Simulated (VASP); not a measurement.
Wanted: the native input for a VASP 6.6.1 run.

```yaml
Task: relaxation of cell and atoms
Functional: PBE
Potentials_or_basis: VASP PAW PBE potentials, release 64 (Pb_d, Se)
Cutoff: 500 eV
k_mesh: 6 × 6 × 6
Occupations: gaussian, width 0.01 eV
Spin: no spin polarisation
Target_pressure: 20 GPa
Dipole_correction: no
Further_INCAR_settings: ALGO = Normal; EDIFF = 1e-07; IBRION = 2; EDIFFG = -0.01; NSW = 80; ISIF = 3
```

The structure of PbSe lies in POSCAR:

```
PbSe
1.0
    0.0000000000      3.0606500000      3.0606500000
    3.0606500000      0.0000000000      3.0606500000
    3.0606500000      3.0606500000      0.0000000000
Pb Se
1 1
Direct
    0.0000000000      0.0000000000      0.0000000000
    0.5000000000      0.5000000000      0.5000000000
```

The input as run:

INCAR

```
SYSTEM = PbSe
  PREC = Accurate
  ENCUT = 500
  EDIFF = 1E-7
  ISMEAR = 0
  SIGMA = 0.01
  LREAL = .FALSE.
  LASPH = .TRUE.
  NELM = 120
  ALGO = Normal
  ISIF = 3
  LWAVE = .FALSE.
  LCHARG = .FALSE.
  GGA = PE
  IBRION = 2
  NSW = 80
  EDIFFG = -0.01
  PSTRESS = 200.0
  GGA_COMPAT = .FALSE.
  NELMIN = 4
```

KPOINTS

```
regular mesh
0
G
  6 6 6
  0 0 0
```

Potentials or basis: VASP PAW PBE potentials, release 64 (Pb_d, Se).

Launch:

```console
$ cat potpaw_PBE.64/Pb_d/POTCAR potpaw_PBE.64/Se/POTCAR > POTCAR
$ mpirun -np 1 vasp_std > vasp.out
```

It gave:

```json
{"Relaxed volume": "23.31 Å³/atom", "Relaxed cell": "a = 4.040 Å, b = 4.040 Å, c = 4.040 Å, α = 60.00°, β = 60.00°, γ = 60.00°", "Space group after relaxing (to 0.1 Å)": "Fm-3m (No. 225)", "Energy change on relaxing (the run minimises the enthalpy)": "+323.6 meV/atom", "Ionic steps": "5", "Pressure after relaxing": "20.0 GPa", "Band gap on the k mesh": "0.61 eV"}
```

Caveat: the cell is relaxed towards a set pressure, so the run minimises the enthalpy, not the energy; the volume moved by over 15 % at a fixed basis, so the end points are rough; spin-orbit coupling is left out, which moves the levels of the heavy elements.

Run time: 45 s on 1 thread of Intel(R) Xeon(R) Processor (Emerald Rapids), on a shared host, peak memory 0.19 GiB.
